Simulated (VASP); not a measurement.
# Co (Im-3m) in VASP: further runs

The runs below take Co through single point, relaxation of cell and atoms, with r2SCAN.

Program: VASP 6.6.1. These are calculated values, not measurements. Logs are shortened: lines on timing, memory, paths and dates and some standing lists are left out, and cuts for length are marked.

## (1) The cell of the first run

Symmetry: Im-3m, No. 229, cubic system. Conventional cell: a = 2.766 Å, b = 2.766 Å, c = 2.766 Å, α = 90.00°, β = 90.00°, γ = 90.00°. Co (site symmetry m-3m) has 14 Co at 2.40 to 2.77 Å within 3.2 Å.

This isn't the form of Co at room conditions, which is hcp.

## (2) Single point, r2SCAN (10.58 Å³/atom)

Contents of POSCAR:

```
Co
1.0
   -1.3830859083      1.3830859083      1.3830859083
    1.3830859083     -1.3830859083      1.3830859083
    1.3830859083      1.3830859083     -1.3830859083
Co
1
Direct
    0.0000000000      0.0000000000      0.0000000000
```

Contents of INCAR.step1:

```
SYSTEM = Co
ALGO = Normal
EDIFF = 1E-4
ENCUT = 520
GGA = PE
ISMEAR = -1
LASPH = .True.
LCHARG = .False.
LREAL = .False.
LWAVE = .True.
NBANDS = 10
NELM = 60
PREC = Accurate
SIGMA = 0.1
```

Contents of INCAR.step2:

```
SYSTEM = Co
ALGO = Normal
EDIFF = 1E-7
ENCUT = 520
ISIF = 2
ISMEAR = -1
ISTART = 1
LASPH = .True.
LCHARG = .False.
LMIXTAU = .True.
LREAL = .False.
LWAVE = .False.
METAGGA = R2SCAN
NBANDS = 10
NELM = 60
PREC = Accurate
SIGMA = 0.1
```

Contents of KPOINTS:

```
k-points
0
Gamma
  18 18 18
  0 0 0
```

Potentials or basis: VASP PAW PBE potentials, release 64 (Co).

The run is started by

```
$ cat potpaw_PBE.64/Co/POTCAR > POTCAR
$ cp INCAR.step1 INCAR
$ mpirun -np 1 vasp_std > vasp.out
$ cp INCAR.step2 INCAR
$ mpirun -np 1 vasp_std > vasp.out
```

OUTCAR:

```text
SYSTEM = Co
   EDIFF = 1E-7
   ENCUT = 520
   ISIF = 2
   ISMEAR = -1
   ISTART = 1
   LASPH = .True.
   LREAL = .False.
   METAGGA = R2SCAN
   NELM = 60
   PREC = Accurate

 ion  position               nearest neighbor table
   1  0.000  0.000  0.000-

  LATTYP: Found a body centered cubic cell.
 ALAT       =     2.7661718166

  Lattice vectors:

 A1 = (  -1.3830859083,   1.3830859083,   1.3830859083)
 A2 = (   1.3830859083,  -1.3830859083,   1.3830859083)
 A3 = (   1.3830859083,   1.3830859083,  -1.3830859083)

Analysis of symmetry for initial positions (statically):
=====================================================================
 Subroutine PRICEL returns:
 Original cell was already a primitive cell.

 Routine SETGRP: Setting up the symmetry group for a
 body centered cubic supercell.

 Subroutine GETGRP returns: Found 48 space group operations
 (whereof 48 operations were pure point group operations)
 out of a pool of 48 trial point group operations.

The static configuration has the point symmetry O_h .

Analysis of symmetry for dynamics (positions and initial velocities):
=====================================================================
 Subroutine PRICEL returns:
 Original cell was already a primitive cell.

 Routine SETGRP: Setting up the symmetry group for a
 body centered cubic supercell.

 Subroutine GETGRP returns: Found 48 space group operations
 (whereof 48 operations were pure point group operations)
 out of a pool of 48 trial point group operations.

The dynamic configuration has the point symmetry O_h .

 Subroutine INISYM returns: Found 48 space group operations
 (whereof 48 operations are pure point group operations),
 and found     1 'primitive' translations

----------------------------------------------------------------------------------------

                                     Primitive cell

  volume of cell :      10.5830

  direct lattice vectors                    reciprocal lattice vectors
    -1.383085908  1.383085908  1.383085908     0.000000000  0.361510443  0.361510443
     1.383085908 -1.383085908  1.383085908     0.361510443  0.000000000  0.361510443
     1.383085908  1.383085908 -1.383085908     0.361510443  0.361510443  0.000000000

  length of vectors
     2.395575064  2.395575064  2.395575064     0.511252972  0.511252972  0.511252972

  position of ions in fractional coordinates (direct lattice)
     0.000000000  0.000000000  0.000000000

  ion indices of the primitive-cell ions
   primitive index   ion index
                 1           1

----------------------------------------------------------------------------------------

 KPOINTS: k-points

Automatic generation of k-mesh.
 Grid dimensions read from file:
 generate k-points for:   18   18   18

 Generating k-lattice:

  Cartesian coordinates                     Fractional coordinates (reciprocal lattice)
     0.000000000  0.020083914  0.020083914     0.055555556  0.000000000  0.000000000
     0.020083914  0.000000000  0.020083914     0.000000000  0.055555556  0.000000000
     0.020083914  0.020083914  0.000000000     0.000000000  0.000000000  0.055555556

  Length of vectors
     0.028402943  0.028402943  0.028402943

  Shift w.r.t. Gamma in fractional coordinates (k-lattice)
     0.000000000  0.000000000  0.000000000

 Subroutine IBZKPT returns following result:
 ===========================================

 Found    195 irreducible k-points:

 Following reciprocal coordinates:
            Coordinates               Weight
  0.000000  0.000000  0.000000      1.000000
  0.055556  0.000000  0.000000     12.000000
  0.111111  0.000000  0.000000     12.000000
  0.166667  0.000000  0.000000     12.000000
  0.222222  0.000000  0.000000     12.000000
  0.277778  0.000000  0.000000     12.000000
[... 16 lines left out ...]
  0.333333  0.111111 -0.000000     48.000000
  0.388889  0.111111 -0.000000     48.000000
 [... further k-points ...]
   k-points           NKPTS =    195   k-points in BZ     NKDIM =    195   number of bands    NBANDS=     10
   number of dos      NEDOS =    301   number of ions     NIONS =      1
   total plane-waves  NPLWV =   5832
   dimension x,y,z NGX =    18 NGY =   18 NGZ =   18
   dimension x,y,z NGXF=    36 NGYF=   36 NGZF=   36
   ions per type =               1
   NGX,Y,Z   is equivalent  to a cutoff of  12.49, 12.49, 12.49 a.u.
   NGXF,Y,Z  is equivalent  to a cutoff of  24.98, 24.98, 24.98 a.u.
 SYSTEM =  Co
   PREC   = accura    normal or accurate (medium, high low for compatibility)
   ISTART =      1    job   : 0-new  1-cont  2-samecut
   ICHARG =      0    charge: 1-file 2-atom 10-const
   ISPIN  =      1    spin polarized calculation?
   LNONCOLLINEAR =      F non collinear calculations
   LSORBIT =      F    spin-orbit coupling
   LASPH  =      T    aspherical Exc in radial PAW
   ENCUT  =  520.0 eV  38.22 Ry    6.18 a.u.   4.45  4.45  4.45*2*pi/ulx,y,z
   NELM   =     60;   NELMIN=  2; NELMDL=  0     # of ELM steps
   EDIFF  = 0.1E-06   stopping-criterion for ELM
   LREAL  =      F    real-space projection
   EDIFFG = 0.1E-05   stopping-criterion for IOM
   NSW    =      0    number of steps for IOM
   IBRION =     -1    ionic relax: 0-MD 1-quasi-New 2-CG
   NFREE  =      0    steps in history (QN), initial steepest desc. (CG)
   ISIF   =      2    stress and relaxation
   ISYM   =      2    0-nonsym 1-usesym 2-fastsym
   POTIM  = 0.5000    time-step for ionic-motion
   TEBEG  =    0.0;   TEEND  =   0.0 temperature during run
   PSTRESS=    0.0 pullay stress
   NELECT =       9.0000    total number of electrons
   NUPDOWN=      -1.0000    fix difference up-down
   EMIN   =  10.00;   EMAX   =-10.00  energy-range for DOS
   EFERMI =   0.00;   METHOD = LEGACY
   ISMEAR =    -1;   SIGMA  =   0.10  broadening in eV -4-tet -1-fermi 0-gaus
   EFERMI_NEDOS =   21; number of points for ismear=-14 and -15
   IALGO  =     38    algorithm
   IMIX   =      4    mixing-type and parameters
     AMIX     =   0.40;   BMIX     =  1.00
     AMIX_MAG =   1.60;   BMIX_MAG =  1.00
  volume/ion in A,a.u.               =      10.58        71.42
  Fermi-wavevector in a.u.,A,eV,Ry     =   1.551029  2.931019 32.731402  2.405690
  Thomas-Fermi vector in A             =   2.655607
   LORBIT       =      0    0 simple, 1 ext, 2 COOP (PROOUT), +10 PAW based schemes
   METAGGA = R2SCAN    functional components
   LHFCALC =     F    Hartree Fock is set to
   AEXX    =    0.0000 exact exchange contribution
   IVDW    =     0    specifies the selected vdW correction
   LEPSILON=     F    determine dielectric tensor
   LRPA    =     F    only Hartree local field effects (RPA)
 non-spin polarized calculation
  energy-cutoff  :      520.00
  volume of cell :       10.58
 maximum number of plane-waves:       321
 NGX is ok and might be reduce to    18
   NGX =  9   NGY =  9   NGZ =  9

 number of electron       9.0000011 magnetization

 Free energy of the ion-electron system (eV)
  ---------------------------------------------------
  ext. energy  EPLUGINS =         0.00000000
  ---------------------------------------------------
  free energy    TOTEN  =       -12.51961603 eV

  energy without entropy =      -12.41130915  energy(sigma->0) =      -12.46546259

 E-fermi :  10.2497     XC(G=0): -14.7623

 val. band max:       10.2488791800   @ k =   0.3333   0.2778   0.0000
 cond. band min:      10.2513983391   @ k =  -0.2222   0.3889   0.0556
 fundamental gap:      0.0025191592
 Fermi energy:        10.2497294071

 k-point     1 :       0.0000    0.0000    0.0000
  band No.  band energies     occupation
      1       0.9628      2.00000
      2       8.4207      2.00000
      3       8.4207      2.00000
      4       8.4208      2.00000
      5       9.9409      1.91282
      6       9.9409      1.91282
      7      37.5569      0.00000
      8      37.5569      0.00000
      9      37.5570      0.00000
     10      43.2123      0.00000

 k-point     2 :       0.0556    0.0000    0.0000
  band No.  band energies     occupation
      1       1.1011      2.00000
      2       8.3831      2.00000
      3       8.4166      2.00000
      4       8.4919      2.00000
      5       9.9025      1.93979
      6       9.9439      1.91030
      7      36.5859      0.00000
      8      37.3502      0.00000
      9      37.4356      0.00000
     10      42.6132      0.00000

 k-point     3 :       0.1111    0.0000    0.0000
  band No.  band energies     occupation
      1       1.5091      2.00000
      2       8.2757      2.00000
      3       8.3938      2.00000
      4       8.6999      2.00000
      5       9.8104      1.97559
      6       9.9535      1.90167
      7      34.3721      0.00000
      8      36.6273      0.00000
      9      37.1338      0.00000
     10      41.4356      0.00000

 k-point     4 :       0.1667    0.0000    0.0000
  band No.  band energies     occupation
      1       2.1629      2.00000
      2       8.1139      2.00000
      3       8.3313      2.00000
      4       9.0288      1.99999
      5       9.7234      1.98969
      6       9.9715      1.88346
      7      31.6637      0.00000
      8      35.4438      0.00000
      9      36.7669      0.00000
     10      39.3991      0.00000
[... 222 lines left out ...]
 k-point    22 :       0.2778    0.1111    0.0000
  band No.  band energies     occupation
      1       5.0922      2.00000
      2       7.5407      2.00000
      3       8.0850      2.00000
      4       9.7280      1.98922
      5      10.1765      1.35053
      6      10.9023      0.00293
      7      23.5126      0.00000
      8      29.0409      0.00000
      9      33.1306      0.00000
     10      37.5624      0.00000

 k-point    23 :       0.3333    0.1111   -0.0000
  band No.  band energies     occupation
      1       5.5590      2.00000
      2       7.4054      2.00000
      3       8.4933      2.00000
      4       9.8307      1.97016
      5      10.2659      0.91931
      6      11.5800      0.00000
      7      21.0817      0.00000
      8      28.3518      0.00000
      9      32.2334      0.00000
     10      37.4066      0.00000

 k-point    24 :       0.3889    0.1111   -0.0000
  band No.  band energies     occupation
      1       5.7163      2.00000
      2       7.3212      2.00000
      3       8.9418      2.00000
      4       9.8861      1.94866
      5      10.4048      0.35004
      6      12.3093      0.00000
      7      19.1627      0.00000
      8      27.9184      0.00000
      9      31.6705      0.00000
     10      37.3100      0.00000

 [... further k-points ...]

------------------------ aborting loop because EDIFF is reached ----------------------------------------

  FORCE on cell =-STRESS in cart. coord.  units (eV):
  Direction    XX          YY          ZZ          XY          YZ          ZX
  --------------------------------------------------------------------------------------
  -------------------------------------------------------------------------------------
  Total       -0.6087240     -0.6087240     -0.6087240      0.0000000     -0.0000000      0.0000000
  in kB      -92.1559864    -92.1559864    -92.1559864      0.0000000     -0.0000000      0.0000000
  external PRESSURE =     -92.1559864 kB  Pullay stress =       0.0000000 kB

 VOLUME and BASIS-vectors are now :
 -----------------------------------------------------------------------------
  energy-cutoff  :      520.00
  volume of cell :       10.58
      direct lattice vectors                 reciprocal lattice vectors
    -1.383085908  1.383085908  1.383085908     0.000000000  0.361510443  0.361510443
     1.383085908 -1.383085908  1.383085908     0.361510443  0.000000000  0.361510443
     1.383085908  1.383085908 -1.383085908     0.361510443  0.361510443  0.000000000

 POSITION                                       TOTAL-FORCE (eV/Angst)
 -----------------------------------------------------------------------------------
      0.00000      0.00000      0.00000         0.000000     -0.000000      0.000000
 -----------------------------------------------------------------------------------
    total drift:                                0.000000     -0.000000      0.000000

  FREE ENERGIE OF THE ION-ELECTRON SYSTEM (eV)
  ---------------------------------------------------
  free  energy   TOTEN  =       -12.5196160316 eV

  energy  without entropy=      -12.4113091452  energy(sigma->0) =      -12.46546259
```

It took 45 s on 1 thread of AMD EPYC 9R45 (Zen 5), shared host; peak memory 0.11 GiB.

Results:

```
Free energy            : -12.5196 eV
Pressure               : -9.2 GPa
Band gap on the k mesh : zero (an odd number of electrons rules out a gap without spin polarisation)
```

Caveat: the cell stands under tension; the PAW data sets were made with another functional, which shifts forces and pressure a little; the run has no spin polarisation. Spin polarisation is off, so any magnetic state and its effect on volume and gap are missing.

## (3) Single point, r2SCAN

This run uses another cell than the first one, of 10.18 Å³/atom.

Contents of POSCAR:

```
Co
1.0
   -1.3651217203      1.3651217203      1.3651217203
    1.3651217203     -1.3651217203      1.3651217203
    1.3651217203      1.3651217203     -1.3651217203
Co
1
Direct
    0.0000000000      0.0000000000      0.0000000000
```

Contents of INCAR.step1:

```
ALGO     = Normal         # electronic algorithm
EDIFF    = 1E-4           # SCF threshold, eV
ENCUT    = 520            # plane-wave cutoff, eV
GGA      = PE             # functional
ISMEAR   = -1             # smearing method
LASPH    = T              # aspherical terms in the spheres
LCHARG   = F              # write CHGCAR
LREAL    = F              # projectors in reciprocal space
LWAVE    = T              # write WAVECAR
NBANDS   = 10             # bands
NELM     = 60             # most SCF steps
PREC     = Accurate       # precision mode
SIGMA    = 0.1            # smearing width, eV
```

Contents of INCAR.step2:

```
ALGO     = Normal         # electronic algorithm
EDIFF    = 1E-6           # SCF threshold, eV
ENCUT    = 520            # plane-wave cutoff, eV
ISIF     = 2              # what is computed and relaxed
ISMEAR   = -1             # smearing method
ISTART   = 1            
LASPH    = T              # aspherical terms in the spheres
LCHARG   = T              # write CHGCAR
LELF     = T              # ELF
LMIXTAU  = T            
LREAL    = F              # projectors in reciprocal space
LVHAR    = T            
LWAVE    = F              # write WAVECAR
METAGGA  = R2SCAN         # meta-GGA
NBANDS   = 10             # bands
NELM     = 60             # most SCF steps
PREC     = Accurate       # precision mode
SIGMA    = 0.1            # smearing width, eV
```

Contents of KPOINTS:

```
k-points
0
Gamma
  26 26 26
```

Potentials or basis: VASP PAW PBE potentials, release 64 (Co).

The run is started by

```
$ cat potpaw_PBE.64/Co/POTCAR > POTCAR
$ cp INCAR.step1 INCAR
$ mpirun -np 1 vasp_std > vasp.out
$ cp INCAR.step2 INCAR
$ mpirun -np 1 vasp_std > vasp.out
```

Wall time 1.8 min (1 thread of AMD EPYC 9R45 (Zen 5), shared host); peak memory 0.13 GiB.

Results (log left out):

```yaml
Free_energy: -12.5321 eV
Pressure: 0.2 GPa
Band_gap_on_the_k_mesh: zero (an odd number of electrons rules out a gap without spin polarisation)
```

Levels at points of the mesh, in eV from the Fermi level:
| k point | band 1 | band 2 | band 3 | band 4 | band 5 | band 6 | band 7 | band 8 | band 9 | band 10 |
| --- | --- | --- | --- | --- | --- | --- | --- | --- | --- | --- |
| (0.00, 0.00, 0.00) | -9.55 | -1.94 | -1.94 | -1.94 | -0.33 | -0.33 | 27.71 | 27.71 | 27.71 | 33.67 |
| (0.50, 0.00, 0.00) | -5.02 | -3.17 | -0.34 | -0.10 | 0.34 | 1.00 | 8.40 | 20.44 | 22.82 | 25.99 |
| (0.50, 0.50, 0.50) | -4.72 | -4.72 | 0.71 | 0.71 | 0.71 | 11.11 | 11.11 | 11.11 | 17.24 | 17.24 |

Caveat: the PAW data sets were made with another functional, which shifts forces and pressure a little; the run has no spin polarisation.

(Continued in part 2 of 2.)
